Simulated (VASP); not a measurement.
A run of VASP 6.6.1 is set up as follows.

The input INCAR:

```
SYSTEM = MnO2
  ALGO = Normal
  EDIFF = 1E-6
  ENCUT = 520
  GGA = PS
  ISIF = 2
  ISMEAR = -1
  ISPIN = 2
  LASPH = .True.
  LCHARG = .True.
  LELF = .True.
  LMAXMIX = 4
  LORBIT = 11
  LREAL = .False.
  LVHAR = .True.
  LWAVE = .False.
  MAGMOM = 4 0 0
  NBANDS = 24
  NELM = 150
  PREC = Accurate
  SIGMA = 0.05
```

KPOINTS

```
k-points
0
Gamma
  11 11 11
  0 0 0
```

POSCAR

```
MnO2
1.0
    1.4188477395      0.8191721243      4.5531659587
   -1.4188477395      0.8191721243      4.5531659587
    0.0000000000     -1.6383442487      4.5531659587
Mn O
1 2
Direct
    0.0000000000      0.0000000000      0.0000000000
    0.7356355100      0.7356355100      0.7356355100
    0.2643644900      0.2643644900      0.2643644900
```

Potentials or basis: VASP PAW PBE potentials, release 64 (Mn_pv, O).

Command:

```sh
$ cat potpaw_PBE.64/Mn_pv/POTCAR potpaw_PBE.64/O/POTCAR > POTCAR
$ mpirun -np 1 vasp_std > vasp.out
```

(1) Predict the pressure.

(2) Estimate the largest force.

(3) Predict the net moment.

(4) Predict the band gap on the k mesh.

## Answers

(1) 3.1 GPa.

(2) 0.217 eV/Å.

(3) 3.00 μB per cell.

(4) 0.66 eV (least direct gap 0.72 eV).

Caveat: the cell stands under pressure; the PAW data sets were made with another functional, which shifts forces and pressure a little; a cell with one magnetic atom can't hold antiferromagnetic order, which such compounds often take.

Timing: the PBEsol single point behind this (3 atoms in its input) needed 5.2 min of wall time on one MPI rank of AMD EPYC 9R45 (Zen 5). The host was shared with other jobs.
